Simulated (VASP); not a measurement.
# K2NaSb6Mo (Fm-3m) in VASP: further runs

The runs below take K2NaSb6Mo through single point, with PBE.

Everything below comes from runs of VASP 6.6.1. Logs are shortened: lines on timing, memory, paths and dates and some standing lists are left out, and cuts for length are marked.

**1. The cell of the first run**

It takes space group Fm-3m (No. 225, cubic). Conventional cell: a = 10.024 Å, b = 10.024 Å, c = 10.024 Å, α = 90.00°, β = 90.00°, γ = 90.00°. K (site symmetry -43m) has 12 Sb at 3.55 Å and 4 Na at 4.34 Å and 4 Mo at 4.34 Å within 4.7 Å. Na (site symmetry m-3m) has 6 Sb at 2.61 Å within 3.4 Å. Sb (site symmetry 4mm) has 1 Mo at 2.41 Å and 1 Na at 2.61 Å within 3.2 Å. Mo (site symmetry m-3m) has 6 Sb at 2.41 Å within 3.2 Å.

**2. Single point, PBE**

Contents of INCAR:

```
PREC = Accurate ; ENCUT = 500
EDIFF = 1E-6 ; ISMEAR = -1
SIGMA = 0.1 ; LREAL = F
LASPH = T ; NELM = 120
ALGO = Normal ; ISIF = 2
LWAVE = F ; LCHARG = T
GGA = PE ; LELF = T
LVHAR = T ; NBANDS = 46
GGA_COMPAT = F
```

Contents of KPOINTS:

```
Automatic mesh
0
Gamma
  3 3 3
```

Contents of POSCAR:

```
K2NaSb6Mo
1.0
    0.0000000000      5.0118020000      5.0118020000
    5.0118020000      0.0000000000      5.0118020000
    5.0118020000      5.0118020000      0.0000000000
K Na Sb Mo
2 1 6 1
Direct
    0.2500000000      0.2500000000      0.2500000000
    0.7500000000      0.7500000000      0.7500000000
    0.5000000000      0.5000000000      0.5000000000
    0.7600000000      0.2400000000      0.2400000000
    0.2400000000      0.7600000000      0.2400000000
    0.2400000000      0.7600000000      0.7600000000
    0.7600000000      0.2400000000      0.7600000000
    0.2400000000      0.2400000000      0.7600000000
    0.7600000000      0.7600000000      0.2400000000
    0.0000000000      0.0000000000      0.0000000000
```

Potentials or basis: VASP PAW PBE potentials, release 64 (K_sv, Na_pv, Sb, Mo_sv).

Run with:

```
$ cat potpaw_PBE.64/K_sv/POTCAR potpaw_PBE.64/Na_pv/POTCAR potpaw_PBE.64/Sb/POTCAR potpaw_PBE.64/Mo_sv/POTCAR > POTCAR
$ mpirun -np 1 vasp_std > vasp.out
```

OUTCAR:

```text
PREC = Accurate
   ENCUT = 500
   EDIFF = 1E-6
   ISMEAR = -1
   LREAL = F
   LASPH = T
   NELM = 120
   ISIF = 2
   GGA = PE

 ion  position               nearest neighbor table
   1  0.250  0.250  0.250-   4 3.55   7 3.55   9 3.55   5 3.55   6 3.55   9 3.55   6 3.55   7 3.55
                             8 3.55   4 3.55   5 3.55   8 3.55
   2  0.750  0.750  0.750-   6 3.55   7 3.55   9 3.55   4 3.55   5 3.55   9 3.55   4 3.55   7 3.55
                             8 3.55   5 3.55   6 3.55   8 3.55
   3  0.500  0.500  0.500-   4 2.61   5 2.61   6 2.61   7 2.61   8 2.61   9 2.61
   4  0.760  0.240  0.240-  10 2.41   3 2.61   7 3.40   8 3.40   9 3.40   5 3.40   2 3.55   2 3.55
                             1 3.55   1 3.55   9 3.69   5 3.69   8 3.69   7 3.69
   5  0.240  0.760  0.240-  10 2.41   3 2.61   6 3.40   8 3.40   9 3.40   4 3.40   2 3.55   2 3.55
                             1 3.55   1 3.55   6 3.69   4 3.69   8 3.69   9 3.69
   6  0.240  0.760  0.760-  10 2.41   3 2.61   7 3.40   8 3.40   9 3.40   5 3.40   2 3.55   2 3.55
                             1 3.55   1 3.55   7 3.69   5 3.69   9 3.69   8 3.69
   7  0.760  0.240  0.760-  10 2.41   3 2.61   6 3.40   8 3.40   9 3.40   4 3.40   2 3.55   2 3.55
                             1 3.55   1 3.55   4 3.69   6 3.69   9 3.69   8 3.69
   8  0.240  0.240  0.760-  10 2.41   3 2.61   5 3.40   6 3.40   7 3.40   4 3.40   2 3.55   2 3.55
                             1 3.55   1 3.55   4 3.69   7 3.69   6 3.69   5 3.69
   9  0.760  0.760  0.240-  10 2.41   3 2.61   5 3.40   6 3.40   7 3.40   4 3.40   2 3.55   2 3.55
                             1 3.55   1 3.55   4 3.69   6 3.69   7 3.69   5 3.69
  10  0.000  0.000  0.000-   4 2.41   5 2.41   6 2.41   7 2.41   8 2.41   9 2.41

  LATTYP: Found a face centered cubic cell.
 ALAT       =    10.0236040000

  Lattice vectors:

 A1 = (   0.0000000000,   5.0118020000,   5.0118020000)
 A2 = (   5.0118020000,   0.0000000000,   5.0118020000)
 A3 = (   5.0118020000,   5.0118020000,   0.0000000000)

Analysis of symmetry for initial positions (statically):
=====================================================================
 Subroutine PRICEL returns:
 Original cell was already a primitive cell.

 Routine SETGRP: Setting up the symmetry group for a
 face centered cubic supercell.

 Subroutine GETGRP returns: Found 48 space group operations
 (whereof 48 operations were pure point group operations)
 out of a pool of 48 trial point group operations.

The static configuration has the point symmetry O_h .

Analysis of symmetry for dynamics (positions and initial velocities):
=====================================================================
 Subroutine PRICEL returns:
 Original cell was already a primitive cell.

 Routine SETGRP: Setting up the symmetry group for a
 face centered cubic supercell.

 Subroutine GETGRP returns: Found 48 space group operations
 (whereof 48 operations were pure point group operations)
 out of a pool of 48 trial point group operations.

The dynamic configuration has the point symmetry O_h .

 Subroutine INISYM returns: Found 48 space group operations
 (whereof 48 operations are pure point group operations),
 and found     1 'primitive' translations

----------------------------------------------------------------------------------------

                                     Primitive cell

  volume of cell :     251.7745

  direct lattice vectors                    reciprocal lattice vectors
     0.000000000  5.011802000  5.011802000    -0.099764516  0.099764516  0.099764516
     5.011802000  0.000000000  5.011802000     0.099764516 -0.099764516  0.099764516
     5.011802000  5.011802000  0.000000000     0.099764516  0.099764516 -0.099764516

  length of vectors
     7.087758360  7.087758360  7.087758360     0.172797210  0.172797210  0.172797210

  position of ions in fractional coordinates (direct lattice)
     0.250000000  0.250000000  0.250000000
     0.750000000  0.750000000  0.750000000
     0.500000000  0.500000000  0.500000000
     0.760000000  0.240000000  0.240000000
     0.240000000  0.760000000  0.240000000
     0.240000000  0.760000000  0.760000000
     0.760000000  0.240000000  0.760000000
     0.240000000  0.240000000  0.760000000
     0.760000000  0.760000000  0.240000000
     0.000000000  0.000000000  0.000000000

  ion indices of the primitive-cell ions
   primitive index   ion index
                 1           1
                 2           2
                 3           3
                 4           4
                 5           5
                 6           6
                 7           7
                 8           8
                 9           9
                10          10

----------------------------------------------------------------------------------------

 KPOINTS: Automatic mesh

Automatic generation of k-mesh.
 Grid dimensions read from file:
 generate k-points for:    3    3    3

 Generating k-lattice:

  Cartesian coordinates                     Fractional coordinates (reciprocal lattice)
    -0.033254839  0.033254839  0.033254839     0.333333333  0.000000000  0.000000000
     0.033254839 -0.033254839  0.033254839     0.000000000  0.333333333  0.000000000
     0.033254839  0.033254839 -0.033254839     0.000000000  0.000000000  0.333333333

  Length of vectors
     0.057599070  0.057599070  0.057599070

  Shift w.r.t. Gamma in fractional coordinates (k-lattice)
     0.000000000  0.000000000  0.000000000

 Subroutine IBZKPT returns following result:
 ===========================================

 Found      4 irreducible k-points:

 Following reciprocal coordinates:
            Coordinates               Weight
  0.000000  0.000000  0.000000      1.000000
  0.333333  0.000000  0.000000      8.000000
  0.333333  0.333333  0.000000      6.000000
 -0.333333  0.333333  0.000000     12.000000
   k-points           NKPTS =      4   k-points in BZ     NKDIM =      4   number of bands    NBANDS=     46
   number of dos      NEDOS =    301   number of ions     NIONS =     10
   total plane-waves  NPLWV = 157464
   dimension x,y,z NGX =    54 NGY =   54 NGZ =   54
   dimension x,y,z NGXF=   108 NGYF=  108 NGZF=  108
   ions per type =               2   1   6   1
   NGX,Y,Z   is equivalent  to a cutoff of  12.67, 12.67, 12.67 a.u.
   NGXF,Y,Z  is equivalent  to a cutoff of  25.33, 25.33, 25.33 a.u.
 SYSTEM =  unknown system
   PREC   = accura    normal or accurate (medium, high low for compatibility)
   ISTART =      0    job   : 0-new  1-cont  2-samecut
   ICHARG =      2    charge: 1-file 2-atom 10-const
   ISPIN  =      1    spin polarized calculation?
   LNONCOLLINEAR =      F non collinear calculations
   LSORBIT =      F    spin-orbit coupling
   LASPH  =      T    aspherical Exc in radial PAW
   ENCUT  =  500.0 eV  36.75 Ry    6.06 a.u.  12.92 12.92 12.92*2*pi/ulx,y,z
   NELM   =    120;   NELMIN=  2; NELMDL= -5     # of ELM steps
   EDIFF  = 0.1E-05   stopping-criterion for ELM
   LREAL  =      F    real-space projection
   EDIFFG = 0.1E-04   stopping-criterion for IOM
   NSW    =      0    number of steps for IOM
   IBRION =     -1    ionic relax: 0-MD 1-quasi-New 2-CG
   NFREE  =      0    steps in history (QN), initial steepest desc. (CG)
   ISIF   =      2    stress and relaxation
   ISYM   =      2    0-nonsym 1-usesym 2-fastsym
   POTIM  = 0.5000    time-step for ionic-motion
   TEBEG  =    0.0;   TEEND  =   0.0 temperature during run
   PSTRESS=    0.0 pullay stress
   NELECT =      69.0000    total number of electrons
   NUPDOWN=      -1.0000    fix difference up-down
   EMIN   =  10.00;   EMAX   =-10.00  energy-range for DOS
   EFERMI =   0.00;   METHOD = LEGACY
   ISMEAR =    -1;   SIGMA  =   0.10  broadening in eV -4-tet -1-fermi 0-gaus
   EFERMI_NEDOS =   21; number of points for ismear=-14 and -15
   IALGO  =     38    algorithm
   IMIX   =      4    mixing-type and parameters
     AMIX     =   0.40;   BMIX     =  1.00
     AMIX_MAG =   1.60;   BMIX_MAG =  1.00
  volume/ion in A,a.u.               =      25.18       169.91
  Fermi-wavevector in a.u.,A,eV,Ry     =   1.063377  2.009491 15.385071  1.130771
  Thomas-Fermi vector in A             =   2.198860
   LORBIT       =      0    0 simple, 1 ext, 2 COOP (PROOUT), +10 PAW based schemes
   GGA     = PE    functional components
   LHFCALC =     F    Hartree Fock is set to
   AEXX    =    0.0000 exact exchange contribution
   IVDW    =     0    specifies the selected vdW correction
   LEPSILON=     F    determine dielectric tensor
   LRPA    =     F    only Hartree local field effects (RPA)
 non-spin polarized calculation
  energy-cutoff  :      500.00
  volume of cell :      251.77
 maximum number of plane-waves:      6405
 NGX is ok and might be reduce to    54

 number of electron      69.0000011 magnetization

 Free energy of the ion-electron system (eV)
  ---------------------------------------------------
  ext. energy  EPLUGINS =         0.00000000
  ---------------------------------------------------
  free energy    TOTEN  =       -33.60901433 eV

  energy without entropy =      -33.44055420  energy(sigma->0) =      -33.52478427

 E-fermi :   6.7598     XC(G=0):  -9.7726

 val. band max:        6.7180083128   @ k =   0.0000   0.0000   0.0000
 cond. band min:       6.9096974420   @ k =  -0.3333   0.3333   0.0000
 fundamental gap:      0.1916891292
 Fermi energy:         6.7598211508

 k-point     1 :       0.0000    0.0000    0.0000
  band No.  band energies     occupation
      1     -53.8739      2.00000
      2     -28.2771      2.00000
      3     -28.2771      2.00000
      4     -28.2771      2.00000
      5     -23.9708      2.00000
      6     -23.9680      2.00000
[... 38 lines left out ...]
     45      10.0591      0.00000
     46      10.0591      0.00000

 k-point     2 :       0.3333    0.0000    0.0000
  band No.  band energies     occupation
      1     -53.8739      2.00000
      2     -28.2772      2.00000
      3     -28.2771      2.00000
      4     -28.2771      2.00000
      5     -23.9701      2.00000
      6     -23.9687      2.00000
[... 38 lines left out ...]
     45      10.8926      0.00000
     46      10.8926      0.00000

 k-point     3 :       0.3333    0.3333    0.0000
  band No.  band energies     occupation
      1     -53.8739      2.00000
      2     -28.2772      2.00000
      3     -28.2771      2.00000
      4     -28.2771      2.00000
      5     -23.9701      2.00000
      6     -23.9687      2.00000
[... 38 lines left out ...]
     45      10.9583      0.00000
     46      11.3410      0.00000

 k-point     4 :      -0.3333    0.3333    0.0000
  band No.  band energies     occupation
      1     -53.8739      2.00000
      2     -28.2772      2.00000
      3     -28.2772      2.00000
      4     -28.2771      2.00000
      5     -23.9694      2.00000
      6     -23.9694      2.00000
[... 38 lines left out ...]
     45      11.2216      0.00000
     46      11.4401      0.00000

------------------------ aborting loop because EDIFF is reached ----------------------------------------

  FORCE on cell =-STRESS in cart. coord.  units (eV):
  Direction    XX          YY          ZZ          XY          YZ          ZX
  --------------------------------------------------------------------------------------
  -------------------------------------------------------------------------------------
  Total       31.8618597     31.8618597     31.8618597     -0.0000000      0.0000000     -0.0000000
  in kB      202.7542620    202.7542620    202.7542620     -0.0000000      0.0000000     -0.0000000
  external PRESSURE =     202.7542620 kB  Pullay stress =       0.0000000 kB

 VOLUME and BASIS-vectors are now :
 -----------------------------------------------------------------------------
  energy-cutoff  :      500.00
  volume of cell :      251.77
      direct lattice vectors                 reciprocal lattice vectors
     0.000000000  5.011802000  5.011802000    -0.099764516  0.099764516  0.099764516
     5.011802000  0.000000000  5.011802000     0.099764516 -0.099764516  0.099764516
     5.011802000  5.011802000  0.000000000     0.099764516  0.099764516 -0.099764516

 POSITION                                       TOTAL-FORCE (eV/Angst)
 -----------------------------------------------------------------------------------
      2.50590      2.50590      2.50590        -0.000000     -0.000000     -0.000000
      7.51770      7.51770      7.51770        -0.000000     -0.000000     -0.000000
      5.01180      5.01180      5.01180        -0.000000     -0.000000     -0.000000
      2.40566      5.01180      5.01180         3.015484     -0.000000     -0.000000
      5.01180      2.40566      5.01180        -0.000000      3.015484     -0.000000
      7.61794      5.01180      5.01180        -3.015484     -0.000000     -0.000000
      5.01180      7.61794      5.01180        -0.000000     -3.015484     -0.000000
      5.01180      5.01180      2.40566        -0.000000     -0.000000      3.015484
      5.01180      5.01180      7.61794        -0.000000     -0.000000     -3.015484
      0.00000      0.00000      0.00000        -0.000000     -0.000000     -0.000000
 -----------------------------------------------------------------------------------
    total drift:                                0.000000      0.000000     -0.000000

  FREE ENERGIE OF THE ION-ELECTRON SYSTEM (eV)
  ---------------------------------------------------
  free  energy   TOTEN  =       -33.6090143297 eV

  energy  without entropy=      -33.4405542022  energy(sigma->0) =      -33.52478427
```

It took 2.7 min on 1 thread of Intel Xeon 8481C, shared host; peak memory 0.41 GiB.

Results:

```yaml
Free_energy: -33.6090 eV
Pressure: 20.3 GPa
Largest_force: 3.015 eV/Å
Band_gap_on_the_k_mesh: zero (an odd number of electrons rules out a gap without spin polarisation)
```

Forces on the atoms (eV/Å):
```
K    0.000  0.000  0.000
K    0.000  0.000  0.000
Na   0.000  0.000  0.000
Sb   3.015  0.000  0.000
Sb   0.000  3.015  0.000
Sb  -3.015  0.000  0.000
Sb   0.000 -3.015  0.000
Sb   0.000  0.000  3.015
Sb   0.000  0.000 -3.015
Mo   0.000  0.000  0.000
```

Levels at points of the mesh, in eV from the Fermi level:
```tsv
k point	band 32	band 33	band 34	band 35	band 36	band 37	band 38	band 39
(0.00, 0.00, 0.00)	-0.33	-0.33	-0.04	-0.04	-0.04	2.01	2.14	2.14
```

Caveat: the k points lie up to 0.36 Å⁻¹ apart, too coarse for converged energies and pressures of a metal; spin-orbit coupling is left out, which moves the levels of the heavy elements; an odd number of electrons without spin polarisation forces a metal; a magnetic or distorted state may lie lower.

**3. Single point, PBE**

Contents of INCAR:

```
SYSTEM = K2NaSb6Mo
  PREC = Accurate
  ENCUT = 500
  EDIFF = 1E-6
  ISMEAR = -1
  SIGMA = 0.1
  LREAL = .False.
  LASPH = .True.
  NELM = 120
  ALGO = Normal
  ISIF = 2
  LWAVE = .False.
  LCHARG = .False.
  GGA = PE
  NBANDS = 46
  GGA_COMPAT = .False.
```

Contents of KPOINTS:

```
Automatic mesh
0
Gamma
  3 3 3
  0 0 0
```

POSCAR is that of step 2.

Potentials or basis: VASP PAW PBE potentials, release 64 (K_sv, Na_pv, Sb, Mo_sv).

Run with:

```
$ cat potpaw_PBE.64/K_sv/POTCAR potpaw_PBE.64/Na_pv/POTCAR potpaw_PBE.64/Sb/POTCAR potpaw_PBE.64/Mo_sv/POTCAR > POTCAR
$ mpirun -np 1 vasp_std > vasp.out
```

Run time: 2.4 min. Hardware: 1 thread of Intel Xeon (Emerald Rapids), shared host; peak memory 0.41 GiB.

Results (log left out):

```
Free energy            : -33.6090 eV
Pressure               : 20.3 GPa
Largest force          : 3.015 eV/Å
Band gap on the k mesh : zero (an odd number of electrons rules out a gap without spin polarisation)
```

Forces on the atoms (eV/Å):
```
K    0.000  0.000  0.000
K    0.000  0.000  0.000
Na   0.000  0.000  0.000
Sb   3.015  0.000  0.000
Sb   0.000  3.015  0.000
Sb  -3.015  0.000  0.000
Sb   0.000 -3.015  0.000
Sb   0.000  0.000  3.015
Sb   0.000  0.000 -3.015
Mo   0.000  0.000  0.000
```

Levels at points of the mesh, in eV from the Fermi level:
```csv
k point,band 33,band 34,band 35,band 36,band 37,band 38
"(0.00, 0.00, 0.00)",-0.33,-0.04,-0.04,-0.04,2.01,2.14
```

Caveat: the k points lie up to 0.36 Å⁻¹ apart, too coarse for converged energies and pressures of a metal; spin-orbit coupling is left out, which moves the levels of the heavy elements; an odd number of electrons without spin polarisation forces a metal; a magnetic or distorted state may lie lower.

The gap in the log of VASP goes by the Fermi energy; the results here count the filled bands.